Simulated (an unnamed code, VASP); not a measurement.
Li2TaO2 in VASP and in the unnamed code

```xyz
5
Lattice="3.5922 0.0000 0.0000 0.0000 3.5922 0.0000 0.0000 0.0000 4.8727" Properties=species:S:1:pos:R:3 pbc="T T T"
Li    0.0000    1.7961    2.4363
Li    1.7961    0.0000    2.4363
Ta    0.0000    0.0000    0.0000
O     1.7961    1.7961    1.1694
O     1.7961    1.7961    3.7032
```

Change from the starting cell: species swapped into the CeMg2Si2 type (P4/mmm, No. 123).

Alike in both runs: task relaxation of cell and atoms; functional PBE; k mesh 6 × 6 × 4; occupations gaussian, width 0.1 eV; no spin polarisation.

|  | VASP | unnamed code |
| --- | --- | --- |
| version | VASP 6.6.1 | unnamed code |
| potentials or method | VASP PAW PBE potentials, release 64 (Li_sv, Ta_pv, O), cutoff 600 eV | scalar-relativistic, plane waves, PAW |
| valence electrons in the cell | 29 | 31 |

|  | VASP | unnamed code | unnamed code less VASP |
| --- | --- | --- | --- |
| gap on the k mesh at the Fermi level, each at its own relaxed structure (eV) | none | none | - |
| relaxed volume (Å³/atom) | 8.67 | 8.66 | -0.014 |
| relaxed cell length with the largest relative difference (Å) | 5.103 | 5.111 | +0.0082 |

A gap of «none» marks a metal or a gap that the smearing closes. VASP's potentials hold 29 valence electrons a cell and the unnamed code's 31, so a difference there can come from the potentials and not from the codes.

Spin-orbit coupling is off throughout. Noted on VASP's run: the cutoff is short for stress, so the pressure is rough; the volume moved by over 15 %.

How long it took:

- unnamed code: 21 s of wall time on 1 thread of an Arm Neoverse V2, started by `dft run input.yaml --threads 1 --pin off --max-ram 2560MiB --backend cpu --events-out ev --progress --plain --runs-dir out`.

Each time is that of a single run on a shared host, so it is rough. The unnamed code's time covers its whole relaxation, of 10 steps. The unnamed code was a development build. These times show the scale of the cost.
